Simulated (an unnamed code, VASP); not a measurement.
**One calculation of NaI, two programs**

```
Na I
1.0
     0.00000    3.23640    3.23640
     3.23640    0.00000    3.23640
     3.23640    3.23640    0.00000
Na I
1 1
Direct
  0.00000 0.00000 0.90730
  0.50000 0.50000 0.50000
```

Alike in both runs: task single point; functional PBE; k mesh 6 × 6 × 6; occupations gaussian, width 0.05 eV; no spin polarisation.

|  | VASP | unnamed code |
| --- | --- | --- |
| version | VASP 6.6.1 | unnamed code |
| potentials or method | VASP PAW PBE potentials, release 64 (Na_pv, I) | scalar-relativistic, plane waves, PAW |
| plane-wave cutoff (eV) | 500 | 420 |
| valence electrons in the cell | 14 | 26 |

The unnamed code gave:

| Property | Result |
| --- | --- |
| gap on the k mesh at the Fermi level (eV) | 3.67 |
| least direct gap on the mesh (eV) | 3.67 |
| pressure (GPa) | 1.4 |
| traceless stress, the component that is largest in VASP (GPa) | -1.12 |
| rms of the force components (eV/Å) | 0.255 |

Which values does VASP return?

gap on the k mesh at the Fermi level (eV): 3.67; least direct gap on the mesh (eV): 3.67; pressure (GPa): 1.4; traceless stress, the component that is largest in VASP (GPa): -1.13; rms of the force components (eV/Å): 0.257.

Atom by atom the forces differ by 0.002 eV/Å (rms over components). The functional is the same, so the differences come from potentials, cutoffs and numerics. VASP's potentials hold 14 valence electrons a cell and the unnamed code's 26, so a difference there can come from the potentials and not from the codes.

Spin-orbit coupling is off throughout.

Cost of the runs:

- unnamed code: 3.8 s of wall time on 1 thread of an Arm Neoverse V2, started by `dft run input.yaml --threads 1 --pin off --max-ram 2560MiB --backend cpu --events-out ev --progress --plain --runs-dir out`.

Each time is that of a single run on a shared host, so it is rough. A run may also have computed things that aren't shown. The unnamed code was a development build.
